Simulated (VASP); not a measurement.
# Mg (P6_3/mmc) in VASP: notebook

Mg is run at these levels: LDA; tasks: relaxation of cell and atoms.

Program: VASP 6.6.1. These are calculated values, not measurements. Logs are shortened: lines on timing, memory, paths and dates and some standing lists are left out, and cuts for length are marked.

## Step 1: The cell of the first run

The structure is hexagonal, space group P6_3/mmc (No. 194). The conventional cell has a = 2.351 Å, b = 2.351 Å, c = 3.826 Å, α = 90.00°, β = 90.00°, γ = 120.00°. Mg (site symmetry -6m2) has 12 Mg at 2.35 Å within 3.1 Å.

## Step 2: Relaxation of cell and atoms, LDA, target pressure 180 GPa, at which the enthalpy is minimised

INCAR reads:

```
SYSTEM = Mg
  ALGO = Normal
  EDIFF = 1E-7
  EDIFFG = -0.005
  ENCUT = 600
  GGA_COMPAT = .False.
  IBRION = 2
  ISIF = 3
  ISMEAR = -1
  LASPH = .True.
  LCHARG = .False.
  LREAL = .False.
  LWAVE = .False.
  NELM = 120
  NELMIN = 4
  NSW = 32
  PREC = Accurate
  PSTRESS = 1800.0
  SIGMA = 0.08
```

KPOINTS reads:

```
k-points
0
Gamma
  19 19 10
  0 0 0
```

POSCAR reads:

```
Mg
1.0
    2.3514391253      0.0000000000      0.0000000000
   -1.1757195627      2.0364060180      0.0000000000
    0.0000000000      0.0000000000      3.8261260412
Mg
2
Direct
    0.3333333333      0.6666666667      0.2500000000
    0.6666666667      0.3333333333      0.7500000000
```

Potentials or basis: VASP PAW LDA potentials, release 64 (Mg).

Started as:

```
$ cat potpaw_LDA.64/Mg/POTCAR > POTCAR
$ mpirun -np 1 vasp_std > vasp.out
```

OUTCAR:

```text
SYSTEM = Mg
   EDIFF = 1E-7
   EDIFFG = -0.005
   ENCUT = 600
   IBRION = 2
   ISIF = 3
   ISMEAR = -1
   LASPH = .True.
   LREAL = .False.
   NELM = 120
   NELMIN = 4
   NSW = 32
   PREC = Accurate
   PSTRESS = 1800.0

 ion  position               nearest neighbor table
   1  0.333  0.667  0.250-   2 2.35   2 2.35   2 2.35   2 2.35   2 2.35   2 2.35   2 3.32   2 3.32
                             2 3.32   2 3.32   2 3.32   2 3.32
   2  0.667  0.333  0.750-   1 2.35   1 2.35   1 2.35   1 2.35   1 2.35   1 2.35   1 3.32   1 3.32
                             1 3.32   1 3.32   1 3.32   1 3.32

  LATTYP: Found a hexagonal cell.
 ALAT       =     2.3514391253
 C/A-ratio  =     1.6271422892

  Lattice vectors:

 A1 = (   2.3514391253,   0.0000000000,   0.0000000000)
 A2 = (  -1.1757195627,   2.0364060180,   0.0000000000)
 A3 = (   0.0000000000,   0.0000000000,   3.8261260412)

Analysis of symmetry for initial positions (statically):
=====================================================================
 Subroutine PRICEL returns:
 Original cell was already a primitive cell.

 Routine SETGRP: Setting up the symmetry group for a
 hexagonal supercell.

 Subroutine GETGRP returns: Found 24 space group operations
 (whereof 12 operations were pure point group operations)
 out of a pool of 24 trial point group operations.

The static configuration has the point symmetry D_3d.
 The point group associated with its full space group is D_6h.

Analysis of symmetry for dynamics (positions and initial velocities):
=====================================================================
 Subroutine PRICEL returns:
 Original cell was already a primitive cell.

 Routine SETGRP: Setting up the symmetry group for a
 hexagonal supercell.

 Subroutine GETGRP returns: Found 24 space group operations
 (whereof 12 operations were pure point group operations)
 out of a pool of 24 trial point group operations.

The dynamic configuration has the point symmetry D_3d.
 The point group associated with its full space group is D_6h.

 Subroutine INISYM returns: Found 24 space group operations
 (whereof 12 operations are pure point group operations),
 and found     1 'primitive' translations

----------------------------------------------------------------------------------------

                                     Primitive cell

  volume of cell :      18.3213

  direct lattice vectors                    reciprocal lattice vectors
     2.351439125  0.000000000  0.000000000     0.425271481  0.245530604  0.000000000
    -1.175719563  2.036406018  0.000000000     0.000000000  0.491061208  0.000000000
[... 93 lines left out ...]
   POTIM  = 0.5000    time-step for ionic-motion
   TEBEG  =    0.0;   TEEND  =   0.0 temperature during run
   PSTRESS= 1800.0 pullay stress
   NELECT =       4.0000    total number of electrons
   NUPDOWN=      -1.0000    fix difference up-down
   EMIN   =  10.00;   EMAX   =-10.00  energy-range for DOS
   EFERMI =   0.00;   METHOD = LEGACY
   ISMEAR =    -1;   SIGMA  =   0.08  broadening in eV -4-tet -1-fermi 0-gaus
   EFERMI_NEDOS =   21; number of points for ismear=-14 and -15
   IALGO  =     38    algorithm
   IMIX   =      4    mixing-type and parameters
     AMIX     =   0.40;   BMIX     =  1.00
     AMIX_MAG =   1.60;   BMIX_MAG =  1.00
  volume/ion in A,a.u.               =       9.16        61.82
  Fermi-wavevector in a.u.,A,eV,Ry     =   0.985770  1.862836 13.221366  0.971743
  Thomas-Fermi vector in A             =   2.117102
   LORBIT       =      0    0 simple, 1 ext, 2 COOP (PROOUT), +10 PAW based schemes
   GGA     = CA    functional components
   LHFCALC =     F    Hartree Fock is set to
   AEXX    =    0.0000 exact exchange contribution
   IVDW    =     0    specifies the selected vdW correction
   LEPSILON=     F    determine dielectric tensor
   LRPA    =     F    only Hartree local field effects (RPA)
 conjugate gradient relaxation of ions
 non-spin polarized calculation
  energy-cutoff  :      600.00
  volume of cell :       18.32
 maximum number of plane-waves:       628
 NGX is ok and might be reduce to    20

--------------------------------------- Ionic step        1  -------------------------------------------

 number of electron       4.0000000 magnetization

 Free energy of the ion-electron system (eV)
  ---------------------------------------------------
  ext. energy  EPLUGINS =         0.00000000
  ---------------------------------------------------
  free energy    TOTEN  =         3.37837269 eV

  energy without entropy =        3.38998872  energy(sigma->0) =        3.38418071

------------------------ aborting loop because EDIFF is reached ----------------------------------------

  FORCE on cell =-STRESS in cart. coord.  units (eV):
  Direction    XX          YY          ZZ          XY          YZ          ZX
  --------------------------------------------------------------------------------------
  -------------------------------------------------------------------------------------
  Total       21.1058396     21.1058396     21.1366847     -0.0000000      0.0000000      0.0000000
  in kB     1845.6775540   1845.6775540   1848.3749187     -0.0000000      0.0000000      0.0000000
  external PRESSURE =      46.5766755 kB  Pullay stress =    1800.0000000 kB
[... 101 lines left out ...]
--------------------------------------- Ionic step        4  -------------------------------------------

 number of electron       4.0000000 magnetization

 Free energy of the ion-electron system (eV)
  ---------------------------------------------------
  ext. energy  EPLUGINS =         0.00000000
  ---------------------------------------------------
  free energy    TOTEN  =         3.20695267 eV

  energy without entropy =        3.21858387  energy(sigma->0) =        3.21276827

 E-fermi :   9.6236     XC(G=0): -12.1720

 val. band max:        9.6115926521   @ k =   0.3158   0.2105   0.1000
 cond. band min:       9.6353856354   @ k =   0.3158   0.3158   0.3000
 fundamental gap:      0.0237929832
 Fermi energy:         9.6236259934

 k-point     1 :       0.0000    0.0000    0.0000
  band No.  band energies     occupation
      1      -2.0205      2.00000
      2       6.5817      2.00000
      3       8.2813      2.00000
      4      26.6146      0.00000
      5      26.6146      0.00000
      6      27.6455      0.00000
[... 199 lines left out ...]
 k-point    24 :       0.3158    0.1053    0.0000
  band No.  band energies     occupation
      1       2.9613      2.00000
      2      10.3092      0.00038
      3      10.3409      0.00026
      4      13.2928      0.00000
      5      17.7744      0.00000
      6      18.0785      0.00000

 [... further k-points ...]
[... 5 lines left out ...]
  --------------------------------------------------------------------------------------
  -------------------------------------------------------------------------------------
  Total       20.7527518     20.7527518     20.7618775     -0.0000000      0.0000000      0.0000000
  in kB     1800.0018549   1800.0018550   1800.7933748     -0.0000001      0.0000000      0.0000000
  external PRESSURE =       0.2656949 kB  Pullay stress =    1800.0000000 kB
[... 21 lines left out ...]
  energy  without entropy=        3.2185838741  energy(sigma->0) =        3.21276827

  enthalpy is  TOTEN    =        23.9596830819 eV   P V=       20.7527304088

 reached required accuracy - stopping structural energy minimisation
```

Run time: 48 s. Hardware: 1 thread of Intel Xeon 8481C, shared host; peak memory 0.16 GiB.

Results:

- Free energy: 3.2070 eV
- Relaxed volume: 9.24 Å³/atom
- Relaxed cell: a = 2.358 Å, b = 2.358 Å, c = 3.837 Å, α = 90.00°, β = 90.00°, γ = 120.00°
- Space group after relaxing (to 0.1 Å): P6_3/mmc (No. 194)
- Energy change on relaxing (the run minimises the enthalpy): -85.7 meV/atom
- Ionic steps: 4
- Pressure after relaxing: 180.0 GPa
- Band gap on the k mesh: zero (bands 2 and 3 overlap by 2.65 eV)

Stress tensor (GPa, compression positive):
```
180.00   0.00   0.00
  0.00 180.00   0.00
  0.00   0.00 180.08
```

The path:
```tsv
step	energy change (eV)	largest force (eV/Å)	pressure (GPa)	volume (Å³)
1	0.0000	0.0000	184.66	18.32
2	-0.7768	0.0000	163.83	19.04
3	-0.1749	0.0000	179.93	18.48
4	-0.1714	0.0000	180.03	18.47
```

Final structure:
```yaml
crystal:
  lattice:
    - [2.35774, 0.00000, 0.00000]
    - [-1.17887, 2.04186, 0.00000]
    - [0.00000, 0.00000, 3.83699]
  atoms:
    - { symbol: Mg, position: [0.33333, 0.66667, 0.25000] }
    - { symbol: Mg, position: [0.66667, 0.33333, 0.75000] }
```

Caveat: the cell is relaxed towards a set pressure, so the run minimises the enthalpy, not the energy.

## Step 3: Relaxation of cell and atoms, LDA, target pressure 180 GPa, at which the enthalpy is minimised

INCAR reads:

```
  PREC = Accurate
  ENCUT = 600
  EDIFF = 1E-7
  ISMEAR = -1
  SIGMA = 0.08
  LREAL = False
  LASPH = True
  NELM = 120
  ALGO = Normal
  ISIF = 3
  LWAVE = False
  LCHARG = False
  IBRION = 2
  NSW = 60
  EDIFFG = -0.005
  PSTRESS = 1800.0
  GGA_COMPAT = False
  NELMIN = 4
```

KPOINTS reads:

```
Automatic mesh
0
Gamma
  15 15 4
```

POSCAR reads:

```
Mg
1.0
    2.3493462561      0.0000000000      0.0000000000
   -1.1746731281      2.0345935401      0.0000000000
    0.0000000000      0.0000000000      7.6353753324
Mg
4
Direct
    0.0000000000      0.0000000000      0.0000000000
    0.0000000000      0.0000000000      0.5000000000
    0.3333333333      0.6666666667      0.2500000000
    0.6666666667      0.3333333333      0.7500000000
```

Potentials or basis: VASP PAW LDA potentials, release 64 (Mg).

Started as:

```
$ cat potpaw_LDA.64/Mg/POTCAR > POTCAR
$ mpirun -np 1 vasp_std > vasp.out
```

Run time: 1.9 min. Hardware: 1 thread of Intel Xeon 8481C, shared host; peak memory 0.17 GiB.

It converged, with:

| Item | Value |
| --- | --- |
| Free energy | 6.4729 eV |
| Relaxed volume | 9.22 Å³/atom |
| Relaxed cell | a = 2.359 Å, b = 2.359 Å, c = 7.654 Å, α = 90.00°, β = 90.00°, γ = 120.00° |
| Space group after relaxing (to 0.1 Å) | P6_3/mmc (No. 194) |
| Energy change on relaxing (the run minimises the enthalpy) | -113.7 meV/atom |
| Ionic steps | 5 |
| Pressure after relaxing | 180.0 GPa |
| Band gap on the k mesh | zero (bands 4 and 5 overlap by 2.54 eV) |

Stress tensor (GPa, compression positive):
```
179.99   0.00   0.00
  0.00 179.99   0.00
  0.00   0.00 180.07
```

The path:
```
step  energy change (eV)  largest force (eV/Å)  pressure (GPa)  volume (Å³)
   1              0.0000                0.0000          186.13        36.50
   2             -2.0171                0.0000          159.21        38.37
   3             -0.4643                0.0000          179.88        36.90
   4             -0.4551                0.0000          180.00        36.90
   5             -0.4549                0.0000          180.02        36.89
```

Final structure:
```xyz
4
Lattice="2.3592 0.0000 0.0000 -1.1796 2.0431 0.0000 0.0000 0.0000 7.6542" Properties=species:S:1:pos:R:3 pbc="T T T"
Mg   -1.1796    2.0431    7.6542
Mg   -1.1796    2.0431    3.8271
Mg    0.0000    1.3621    1.9135
Mg    1.1796    0.6810    5.7406
```

Levels at points of the mesh, in eV from the Fermi level:
| k point | band 1 | band 2 | band 3 | band 4 | band 5 | band 6 | band 7 | band 8 |
| --- | --- | --- | --- | --- | --- | --- | --- | --- |
| (0.00, 0.00, 0.00) | -11.66 | -9.12 | -9.11 | -3.01 | -1.31 | 8.10 | 8.15 | 16.85 |
| (0.00, 0.00, 0.50) | -11.00 | -11.00 | -6.16 | -6.16 | 2.65 | 2.65 | 14.29 | 14.29 |

Caveat: the cell is relaxed towards a set pressure, so the run minimises the enthalpy, not the energy.

The gap in the log of VASP goes by the Fermi energy; the results here count the filled bands.